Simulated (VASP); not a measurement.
# MoS2 (R3m) in VASP: notebook, part 2 of 2

VASP 6.6.1. The steps go on from the part before.

**3. Single point, PBE**

INCAR

```
SYSTEM = MoS2
PREC     = Accurate       ! precision mode
ENCUT    = 500            ! plane-wave cutoff, eV
EDIFF    = 1E-6           ! SCF threshold, eV
ISMEAR   = 1              ! smearing method
SIGMA    = 0.1            ! smearing width, eV
LREAL    = .FALSE.        ! projectors in reciprocal space
LASPH    = .TRUE.         ! aspherical terms in the spheres
NELM     = 120            ! most SCF steps
ALGO     = Normal         ! electronic algorithm
ISIF     = 2              ! what is computed and relaxed
LWAVE    = .FALSE.        ! write WAVECAR
LCHARG   = .FALSE.        ! write CHGCAR
GGA      = PE             ! functional
NBANDS   = 20             ! bands
GGA_COMPAT= .FALSE.
```

KPOINTS

```
Automatic mesh
0
G
  8 8 8
  0 0 0
```

POSCAR

```
MoS2
1.0
    1.5800000000      0.9122130000      6.1500000000
   -1.5800000000      0.9122130000      6.1500000000
    0.0000000000     -1.8244270000      6.1500000000
Mo S
1 2
Direct
    0.0000000000      0.0000000000      0.0000000000
    0.2500000000      0.2500000000      0.2500000000
    0.4170000000      0.4170000000      0.4170000000
```

Potentials or basis: VASP PAW PBE potentials, release 64 (Mo_sv, S).

The run is started by

```
cat potpaw_PBE.64/Mo_sv/POTCAR potpaw_PBE.64/S/POTCAR > POTCAR
mpirun -np 1 vasp_std > vasp.out
```

OUTCAR:

```text
SYSTEM = MoS2
   PREC = Accurate
   ENCUT = 500
   EDIFF = 1E-6
   ISMEAR = 1
   LREAL = .FALSE.
   LASPH = .TRUE.
   NELM = 120
   ISIF = 2
   GGA = PE

 ion  position               nearest neighbor table
   1  0.000  0.000  0.000-   2 2.39   2 2.39   2 2.39   3 2.39   3 2.39   3 2.39
   2  0.250  0.250  0.250-   1 2.39   1 2.39   1 2.39
   3  0.417  0.417  0.417-   1 2.39   1 2.39   1 2.39

  LATTYP: Found a trigonal (rhomboedric) cell.
 ALAT       =     6.4149070576
 COS(alpha) =     0.8786713312

  Lattice vectors:

 A1 = (   1.5800000000,   0.9122130000,   6.1500000000)
 A2 = (  -1.5800000000,   0.9122130000,   6.1500000000)
 A3 = (   0.0000000000,  -1.8244270000,   6.1500000000)

Analysis of symmetry for initial positions (statically):
=====================================================================
 Subroutine PRICEL returns:
 Original cell was already a primitive cell.

 Routine SETGRP: Setting up the symmetry group for a
 trigonal (rhombohedral) supercell.

 Subroutine GETGRP returns: Found  6 space group operations
 (whereof  6 operations were pure point group operations)
 out of a pool of 12 trial point group operations.

The static configuration has the point symmetry C_3v.

Analysis of symmetry for dynamics (positions and initial velocities):
=====================================================================
 Subroutine PRICEL returns:
 Original cell was already a primitive cell.

 Routine SETGRP: Setting up the symmetry group for a
 trigonal (rhombohedral) supercell.

 Subroutine GETGRP returns: Found  6 space group operations
 (whereof  6 operations were pure point group operations)
 out of a pool of 12 trial point group operations.

The dynamic configuration has the point symmetry C_3v.

 Subroutine INISYM returns: Found  6 space group operations
 (whereof  6 operations are pure point group operations),
 and found     1 'primitive' translations

----------------------------------------------------------------------------------------

[... 108 lines left out ...]
   EFERMI =   0.00;   METHOD = LEGACY
   ISMEAR =     1;   SIGMA  =   0.10  broadening in eV -4-tet -1-fermi 0-gaus
   EFERMI_NEDOS =   21; number of points for ismear=-14 and -15
   IALGO  =     38    algorithm
   IMIX   =      4    mixing-type and parameters
     AMIX     =   0.40;   BMIX     =  1.00
     AMIX_MAG =   1.60;   BMIX_MAG =  1.00
  volume/ion in A,a.u.               =      17.73       119.63
  Fermi-wavevector in a.u.,A,eV,Ry     =   1.289652  2.437090 22.629253  1.663203
  Thomas-Fermi vector in A             =   2.421532
   LORBIT       =      0    0 simple, 1 ext, 2 COOP (PROOUT), +10 PAW based schemes
   GGA     = PE    functional components
   LHFCALC =     F    Hartree Fock is set to
   AEXX    =    0.0000 exact exchange contribution
   IVDW    =     0    specifies the selected vdW correction
   LEPSILON=     F    determine dielectric tensor
   LRPA    =     F    only Hartree local field effects (RPA)
 non-spin polarized calculation
 Methfessel and Paxton  Order N= 1 SIGMA  =   0.10
  energy-cutoff  :      500.00
  volume of cell :       53.18
 maximum number of plane-waves:      1363
   NGX = 23   NGY = 23   NGZ = 23

 number of electron      25.9999998 magnetization

 Free energy of the ion-electron system (eV)
  ---------------------------------------------------
  ext. energy  EPLUGINS =         0.00000000
  ---------------------------------------------------
  free energy    TOTEN  =       -21.78920810 eV

  energy without entropy =      -21.78924798  energy(sigma->0) =      -21.78922139

 E-fermi :   7.7188     XC(G=0): -10.8263

 val. band max:        7.6560508121   @ k =   0.5000   0.5000   0.5000
 cond. band min:       8.6965357022   @ k =  -0.2500   0.1250  -0.0000
 fundamental gap:      1.0404848901
 Fermi energy:         7.7187537802

 k-point     1 :       0.0000    0.0000    0.0000
  band No.  band energies     occupation
      1     -53.9099      2.00000
      2     -28.0758      2.00000
      3     -27.8482      2.00000
      4     -27.8482      2.00000
      5      -7.4610      2.00000
      6      -5.7412      2.00000
[... 541 lines left out ...]
     19      16.1498      0.00000
     20      16.3396      0.00000

 [... further k-points ...]
[... 5 lines left out ...]
  --------------------------------------------------------------------------------------
  -------------------------------------------------------------------------------------
  Total        1.4728502      1.4728499      2.2487798      0.0000000     -0.0000001      0.0000000
  in kB       44.3699851     44.3699762     67.7450626      0.0000000     -0.0000037      0.0000000
  external PRESSURE =      52.1616746 kB  Pullay stress =       0.0000000 kB

 VOLUME and BASIS-vectors are now :
 -----------------------------------------------------------------------------
  energy-cutoff  :      500.00
  volume of cell :       53.18
      direct lattice vectors                 reciprocal lattice vectors
     1.580000000  0.912213000  6.150000000     0.316455696  0.182705800  0.054200552
    -1.580000000  0.912213000  6.150000000    -0.316455696  0.182705800  0.054200552
     0.000000000 -1.824427000  6.150000000     0.000000000 -0.365411600  0.054200522

 POSITION                                       TOTAL-FORCE (eV/Angst)
 -----------------------------------------------------------------------------------
      0.00000      0.00000      0.00000         0.000000     -0.000000      0.086719
      0.00000     -0.00000      4.61250         0.000000      0.000000     -0.506809
      0.00000     -0.00000      7.69365         0.000000     -0.000000      0.420090
 -----------------------------------------------------------------------------------
    total drift:                                0.000000     -0.000003      0.000071

  FREE ENERGIE OF THE ION-ELECTRON SYSTEM (eV)
  ---------------------------------------------------
  free  energy   TOTEN  =       -21.7892080960 eV

  energy  without entropy=      -21.7892479770  energy(sigma->0) =      -21.78922139
```

OSZICAR:

```text
N       E                     dE             d eps       ncg     rms          rms(c)
DAV:   1     0.174273325341E+03    0.17427E+03   -0.13201E+04  2640   0.119E+03
DAV:   2    -0.162139582490E+02   -0.19049E+03   -0.18538E+03  3204   0.307E+02
DAV:   3    -0.231510025998E+02   -0.69370E+01   -0.68666E+01  3224   0.549E+01
DAV:   4    -0.232283079420E+02   -0.77305E-01   -0.77267E-01  3212   0.614E+00
DAV:   5    -0.232295009026E+02   -0.11930E-02   -0.11929E-02  3244   0.748E-01    0.252E+01
DAV:   6    -0.221418206998E+02    0.10877E+01   -0.10038E+01  2736   0.194E+01    0.911E+00
DAV:   7    -0.218875468320E+02    0.25427E+00   -0.35615E+00  2668   0.110E+01    0.610E+00
DAV:   8    -0.217889710949E+02    0.98576E-01   -0.50934E-01  2932   0.442E+00    0.179E+00
DAV:   9    -0.217902626329E+02   -0.12915E-02   -0.20055E-02  3024   0.896E-01    0.626E-01
DAV:  10    -0.217891803914E+02    0.10822E-02   -0.78309E-03  2904   0.592E-01    0.121E-01
DAV:  11    -0.217892054697E+02   -0.25078E-04   -0.46477E-04  3044   0.150E-01    0.612E-02
DAV:  12    -0.217891918320E+02    0.13638E-04   -0.62482E-05  2960   0.497E-02    0.236E-02
DAV:  13    -0.217892078869E+02   -0.16055E-04   -0.22832E-05  2772   0.278E-02    0.990E-03
DAV:  14    -0.217892080960E+02   -0.20912E-06   -0.11735E-06  2412   0.667E-03
   1 F= -.21789208E+02 E0= -.21789221E+02  d E =0.398810E-04
```

stdout:

```text
POSCAR found type information on POSCAR MoS
 POSCAR found :  2 types and       3 ions
 scaLAPACK will be used
 LDA part: xc-table for (Slater+PW92), standard interpolation
 POSCAR, INCAR and KPOINTS ok, starting setup
 FFT: planning ... GRIDC
 FFT: planning ... GRID_SOFT
 FFT: planning ... GRID
 WAVECAR not read
 entering main loop
```

Run time: 2 min. Hardware: 1 thread of Intel Xeon 8481C, shared host; peak memory 0.34 GiB.

Results:

```yaml
Free_energy: -21.7892 eV
Pressure: 5.2 GPa
Largest_force: 0.507 eV/Å
Band_gap_on_the_k_mesh: 1.04 eV (least direct gap 2.03 eV)
```

Forces in eV/Å, atoms in the order of the input:
```
Mo   0.000  0.000  0.087
S    0.000  0.000 -0.507
S    0.000  0.000  0.420
```

Levels at points of the mesh, in eV from the valence-band top:
```
           k point  band 9  band 10  band 11  band 12  band 13  band 14  band 15  band 16  band 17  band 18
(0.00, 0.00, 0.00)   -3.47    -2.34    -2.34    -1.27    -1.17     2.03     2.03     2.45     2.45     5.51
(0.50, 0.00, 0.00)   -5.07    -4.06    -2.37    -1.67    -1.49     1.59     2.02     3.49     3.50     5.29
(0.50, 0.50, 0.00)   -4.78    -3.99    -2.93    -1.85    -1.32     1.54     2.14     3.03     3.92     6.02
(0.50, 0.50, 0.50)   -3.48    -3.48    -2.31    -2.31     0.00     2.12     2.12     2.31     2.31     5.60
```

Caveat: the cell stands under pressure. Expect the measured gap to be larger: semilocal functionals such as PBE lack the derivative discontinuity.
